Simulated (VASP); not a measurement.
# CoSn (P6/mmm) in VASP: further runs

The runs below take CoSn through relaxation of shape and atoms at fixed volume, with PBE.

Program: VASP 6.6.1. These are calculated values, not measurements. Logs are shortened: lines on timing, memory, paths and dates and some standing lists are left out, and cuts for length are marked.

**1. The cell of the first run**

The structure is hexagonal, space group P6/mmm (No. 191). The conventional cell has a = 5.400 Å, b = 5.400 Å, c = 4.313 Å, α = 90.00°, β = 90.00°, γ = 120.00°. Co (site symmetry mmm) has 6 Sn at 2.66 to 2.70 Å and 4 Co at 2.70 Å within 3.5 Å. Sn (site symmetry -6m2) has 6 Co at 2.66 Å and 3 Sn at 3.12 Å within 3.5 Å. Sn (site symmetry 6/mmm) has 6 Co at 2.70 Å within 3.6 Å.

**2. Relaxation of shape and atoms at fixed volume, PBE (18.16 Å³/atom)**

File INCAR:

```
  ALGO = Fast
  EDIFF = 1E-6
  EDIFFG = -0.01
  ENCUT = 600
  GGA = PE
  IBRION = 2
  ISIF = 4
  ISMEAR = 0
  LASPH = T
  LCHARG = F
  LREAL = F
  LWAVE = F
  NELM = 100
  NSW = 50
  PREC = Accurate
  SIGMA = 0.1
```

File KPOINTS:

```
k-points
0
Gamma
  12 12 8
```

File POSCAR:

```
CoSn
1.0
    5.4004659819      0.0000000000      0.0000000000
   -2.7002329909      4.6769407326      0.0000000000
    0.0000000000      0.0000000000      4.3132555582
Co Sn
3 3
Direct
    0.0000000000      0.5000000000      0.0000000000
    0.5000000000      0.5000000000      0.0000000000
    0.5000000000      0.0000000000      0.0000000000
    0.6666666667      0.3333333333      0.5000000000
    0.3333333333      0.6666666667      0.5000000000
    0.0000000000      0.0000000000      0.0000000000
```

Potentials or basis: VASP PAW PBE potentials, release 64 (Co, Sn_d).

The run is started by

```console
cat potpaw_PBE.64/Co/POTCAR potpaw_PBE.64/Sn_d/POTCAR > POTCAR
mpirun -np 1 vasp_std > vasp.out
```

OUTCAR:

```text
EDIFF = 1E-6
   EDIFFG = -0.01
   ENCUT = 600
   GGA = PE
   IBRION = 2
   ISIF = 4
   ISMEAR = 0
   LASPH = T
   LREAL = F
   NELM = 100
   NSW = 50
   PREC = Accurate

 ion  position               nearest neighbor table
   1  0.000  0.500  0.000-   4 2.66   5 2.66   4 2.66   5 2.66   6 2.70   6 2.70   2 2.70   2 2.70
                             3 2.70   3 2.70
   2  0.500  0.500  0.000-   4 2.66   5 2.66   4 2.66   5 2.66   3 2.70   3 2.70   1 2.70   1 2.70
                             6 2.70   6 2.70
   3  0.500  0.000  0.000-   4 2.66   5 2.66   4 2.66   5 2.66   2 2.70   2 2.70   6 2.70   6 2.70
                             1 2.70   1 2.70
   4  0.667  0.333  0.500-   3 2.66   3 2.66   1 2.66   1 2.66   2 2.66   2 2.66   5 3.12   5 3.12
                             5 3.12
   5  0.333  0.667  0.500-   3 2.66   3 2.66   1 2.66   1 2.66   2 2.66   2 2.66   4 3.12   4 3.12
                             4 3.12
   6  0.000  0.000  0.000-   1 2.70   1 2.70   3 2.70   3 2.70   2 2.70   2 2.70

  LATTYP: Found a hexagonal cell.
 ALAT       =     5.4004659819
 C/A-ratio  =     0.7986821087

  Lattice vectors:

 A1 = (   5.4004659819,   0.0000000000,   0.0000000000)
 A2 = (  -2.7002329909,   4.6769407326,   0.0000000000)
 A3 = (   0.0000000000,   0.0000000000,   4.3132555582)

Analysis of symmetry for initial positions (statically):
=====================================================================
 Subroutine PRICEL returns:
 Original cell was already a primitive cell.

 Routine SETGRP: Setting up the symmetry group for a
 hexagonal supercell.

 Subroutine GETGRP returns: Found 24 space group operations
 (whereof 24 operations were pure point group operations)
 out of a pool of 24 trial point group operations.

The static configuration has the point symmetry D_6h.

Analysis of symmetry for dynamics (positions and initial velocities):
=====================================================================
 Subroutine PRICEL returns:
 Original cell was already a primitive cell.

 Routine SETGRP: Setting up the symmetry group for a
 hexagonal supercell.

 Subroutine GETGRP returns: Found 24 space group operations
 (whereof 24 operations were pure point group operations)
 out of a pool of 24 trial point group operations.

The dynamic configuration has the point symmetry D_6h.

 Subroutine INISYM returns: Found 24 space group operations
 (whereof 24 operations are pure point group operations),
 and found     1 'primitive' translations

----------------------------------------------------------------------------------------

                                     Primitive cell

  volume of cell :     108.9427

  direct lattice vectors                    reciprocal lattice vectors
     5.400465982  0.000000000  0.000000000     0.185169206  0.106907491  0.000000000
    -2.700232991  4.676940733  0.000000000     0.000000000  0.213814982  0.000000000
     0.000000000  0.000000000  4.313255558     0.000000000  0.000000000  0.231843439

  length of vectors
     5.400465982  5.400465982  4.313255558     0.213814982  0.213814982  0.231843439

  position of ions in fractional coordinates (direct lattice)
     0.000000000  0.500000000  0.000000000
     0.500000000  0.500000000  0.000000000
     0.500000000  0.000000000  0.000000000
     0.666666667  0.333333333  0.500000000
     0.333333333  0.666666667  0.500000000
     0.000000000  0.000000000  0.000000000

  ion indices of the primitive-cell ions
   primitive index   ion index
                 1           1
                 2           2
                 3           3
                 4           4
                 5           5
                 6           6

----------------------------------------------------------------------------------------

 KPOINTS: k-points

Automatic generation of k-mesh.
 Grid dimensions read from file:
 generate k-points for:   12   12    8

 Generating k-lattice:

  Cartesian coordinates                     Fractional coordinates (reciprocal lattice)
     0.015430767  0.008908958  0.000000000     0.083333333  0.000000000  0.000000000
     0.000000000  0.017817915  0.000000000     0.000000000  0.083333333  0.000000000
     0.000000000  0.000000000  0.028980430     0.000000000  0.000000000  0.125000000

  Length of vectors
     0.017817915  0.017817915  0.028980430

  Shift w.r.t. Gamma in fractional coordinates (k-lattice)
     0.000000000  0.000000000  0.000000000

 Subroutine IBZKPT returns following result:
 ===========================================

 Found     95 irreducible k-points:

 Following reciprocal coordinates:
            Coordinates               Weight
  0.000000  0.000000  0.000000      1.000000
  0.083333  0.000000  0.000000      6.000000
  0.166667  0.000000  0.000000      6.000000
  0.250000 -0.000000  0.000000      6.000000
  0.333333 -0.000000  0.000000      6.000000
  0.416667 -0.000000  0.000000      6.000000
[... 16 lines left out ...]
  0.250000 -0.000000  0.125000     12.000000
  0.333333 -0.000000  0.125000     12.000000
 [... further k-points ...]
   k-points           NKPTS =     95   k-points in BZ     NKDIM =     95   number of bands    NBANDS=     41
   number of dos      NEDOS =    301   number of ions     NIONS =      6
   total plane-waves  NPLWV =  82944
   dimension x,y,z NGX =    48 NGY =   48 NGZ =   36
   dimension x,y,z NGXF=    96 NGYF=   96 NGZF=   72
   ions per type =               3   3
   NGX,Y,Z   is equivalent  to a cutoff of  14.78, 14.78, 13.88 a.u.
   NGXF,Y,Z  is equivalent  to a cutoff of  29.55, 29.55, 27.75 a.u.
 SYSTEM =  unknown system
   PREC   = accura    normal or accurate (medium, high low for compatibility)
   ISTART =      0    job   : 0-new  1-cont  2-samecut
   ICHARG =      2    charge: 1-file 2-atom 10-const
   ISPIN  =      1    spin polarized calculation?
   LNONCOLLINEAR =      F non collinear calculations
   LSORBIT =      F    spin-orbit coupling
   LASPH  =      T    aspherical Exc in radial PAW
   ENCUT  =  600.0 eV  44.10 Ry    6.64 a.u.  10.79 10.79  8.61*2*pi/ulx,y,z
   NELM   =    100;   NELMIN=  2; NELMDL= -5     # of ELM steps
   EDIFF  = 0.1E-05   stopping-criterion for ELM
   LREAL  =      F    real-space projection
   EDIFFG = -.1E-01   stopping-criterion for IOM
   NSW    =     50    number of steps for IOM
   IBRION =      2    ionic relax: 0-MD 1-quasi-New 2-CG
   NFREE  =      1    steps in history (QN), initial steepest desc. (CG)
   ISIF   =      4    stress and relaxation
   ISYM   =      2    0-nonsym 1-usesym 2-fastsym
   POTIM  = 0.5000    time-step for ionic-motion
   TEBEG  =    0.0;   TEEND  =   0.0 temperature during run
   PSTRESS=    0.0 pullay stress
   NELECT =      69.0000    total number of electrons
   NUPDOWN=      -1.0000    fix difference up-down
   EMIN   =  10.00;   EMAX   =-10.00  energy-range for DOS
   EFERMI =   0.00;   METHOD = LEGACY
   ISMEAR =     0;   SIGMA  =   0.10  broadening in eV -4-tet -1-fermi 0-gaus
   EFERMI_NEDOS =   21; number of points for ismear=-14 and -15
   IALGO  =     68    algorithm
   IMIX   =      4    mixing-type and parameters
     AMIX     =   0.40;   BMIX     =  1.00
     AMIX_MAG =   1.60;   BMIX_MAG =  1.00
  volume/ion in A,a.u.               =      18.16       122.53
  Fermi-wavevector in a.u.,A,eV,Ry     =   1.405913  2.656790 26.893156  1.976591
  Thomas-Fermi vector in A             =   2.528326
   LORBIT       =      0    0 simple, 1 ext, 2 COOP (PROOUT), +10 PAW based schemes
   GGA     = PE    functional components
   LHFCALC =     F    Hartree Fock is set to
   AEXX    =    0.0000 exact exchange contribution
   IVDW    =     0    specifies the selected vdW correction
   LEPSILON=     F    determine dielectric tensor
   LRPA    =     F    only Hartree local field effects (RPA)
 conjugate gradient relaxation of ions
 non-spin polarized calculation
 RMM-DIIS sequential band-by-band and
 Gauss-broadening in eV      SIGMA  =   0.10
  energy-cutoff  :      600.00
  volume of cell :      108.94
 maximum number of plane-waves:      3669
 NGX is ok and might be reduce to    48
   NGX = 21   NGY = 21   NGZ = 17

 number of electron      69.0000012 magnetization

 Free energy of the ion-electron system (eV)
  ---------------------------------------------------
  ext. energy  EPLUGINS =         0.00000000
  ---------------------------------------------------
  free energy    TOTEN  =       -33.12652875 eV

  energy without entropy =      -33.11282032  energy(sigma->0) =      -33.11967454

 E-fermi :   8.9746     XC(G=0): -11.4017

 val. band max:        8.9619335006   @ k =   0.0833   0.0000   0.5000
 cond. band min:       9.0014659482   @ k =   0.2500  -0.0000   0.0000
 fundamental gap:      0.0395324476
 Fermi energy:         8.9746015397

 k-point     1 :       0.0000    0.0000    0.0000
  band No.  band energies     occupation
      1     -12.5268      2.00000
      2     -12.4198      2.00000
      3     -12.4198      2.00000
      4     -12.3577      2.00000
      5     -12.3577      2.00000
      6     -12.2593      2.00000
[... 33 lines left out ...]
     40      12.3519      0.00000
     41      14.1333      0.00000

 k-point     2 :       0.0833    0.0000    0.0000
  band No.  band energies     occupation
      1     -12.5265      2.00000
      2     -12.4201      2.00000
      3     -12.4198      2.00000
      4     -12.3624      2.00000
      5     -12.3601      2.00000
      6     -12.2705      2.00000
[... 33 lines left out ...]
     40      12.3309      0.00000
     41      13.7782      0.00000

 k-point     3 :       0.1667    0.0000    0.0000
  band No.  band energies     occupation
      1     -12.5256      2.00000
      2     -12.4207      2.00000
      3     -12.4195      2.00000
      4     -12.3736      2.00000
      5     -12.3667      2.00000
      6     -12.2804      2.00000
[... 875 lines left out ...]
      2     -12.4233      2.00000
      3     -12.4204      2.00000
      4     -12.3842      2.00000
      5     -12.3742      2.00000
      6     -12.2844      2.00000
[... 33 lines left out ...]
     40      11.9054      0.00000
     41      13.0553      0.00000

 k-point    24 :       0.3333   -0.0000    0.1250
  band No.  band energies     occupation
      1     -12.5215      2.00000
      2     -12.4249      2.00000
      3     -12.4191      2.00000
      4     -12.3940      2.00000
      5     -12.3831      2.00000
      6     -12.2868      2.00000
[... 33 lines left out ...]
     40      12.2067      0.00000
     41      12.8919      0.00000

 [... further k-points ...]
[... 5 lines left out ...]
  --------------------------------------------------------------------------------------
  -------------------------------------------------------------------------------------
  Total       -4.4053968     -4.4053968     -4.4568577     -0.0000000     -0.0000000     -0.0000000
  in kB      -64.7884095    -64.7884095    -65.5452254     -0.0000000     -0.0000000     -0.0000000
  external PRESSURE =     -65.0406815 kB  Pullay stress =       0.0000000 kB

 VOLUME and BASIS-vectors are now :
 -----------------------------------------------------------------------------
  energy-cutoff  :      600.00
  volume of cell :      108.94
      direct lattice vectors                 reciprocal lattice vectors
     5.400465982  0.000000000  0.000000000     0.185169206  0.106907491  0.000000000
    -2.700232991  4.676940733  0.000000000     0.000000000  0.213814982  0.000000000
     0.000000000  0.000000000  4.313255558     0.000000000  0.000000000  0.231843439

 POSITION                                       TOTAL-FORCE (eV/Angst)
 -----------------------------------------------------------------------------------
     -1.35012      2.33847      0.00000        -0.000000      0.000000      0.000000
      1.35012      2.33847      0.00000        -0.000000      0.000000      0.000000
      2.70023      0.00000      0.00000        -0.000000      0.000000      0.000000
      2.70023      1.55898      2.15663         0.000000      0.000000     -0.000000
     -0.00000      3.11796      2.15663        -0.000000     -0.000000      0.000000
      0.00000      0.00000      0.00000        -0.000000      0.000000      0.000000
 -----------------------------------------------------------------------------------
    total drift:                               -0.000000      0.000000      0.000000

  FREE ENERGIE OF THE ION-ELECTRON SYSTEM (eV)
  ---------------------------------------------------
  free  energy   TOTEN  =       -33.1265287528 eV

  energy  without entropy=      -33.1128203223  energy(sigma->0) =      -33.11967454

 reached required accuracy - stopping structural energy minimisation
```

It took 19 min on 1 thread of Oxide Virtual Turin-like, shared host; peak memory 0.53 GiB.

What came out:

```
Free energy             : -33.1265 eV
Pressure after relaxing : -6.5 GPa
Band gap on the k mesh  : zero (an odd number of electrons rules out a gap without spin polarisation)
```

Stress tensor (GPa, compression positive):
```
-6.48  0.00  0.00
 0.00 -6.48  0.00
 0.00  0.00 -6.55
```

Final structure:
```
Co Sn
1.0
     5.40047    0.00000    0.00000
    -2.70023    4.67694    0.00000
     0.00000    0.00000    4.31326
Co Sn
3 3
Direct
  0.00000 0.50000 0.00000
  0.50000 0.50000 0.00000
  0.50000 0.00000 0.00000
  0.66667 0.33333 0.50000
  0.33333 0.66667 0.50000
  0.00000 0.00000 0.00000
```

Caveat: the relaxation stopped at its first step, so nothing moved; spin-orbit coupling is left out, which moves the levels of the heavy elements; the run has no spin polarisation. Spin polarisation is off, so any magnetic state and its effect on volume and gap are missing.

[end of part 1 of 2]
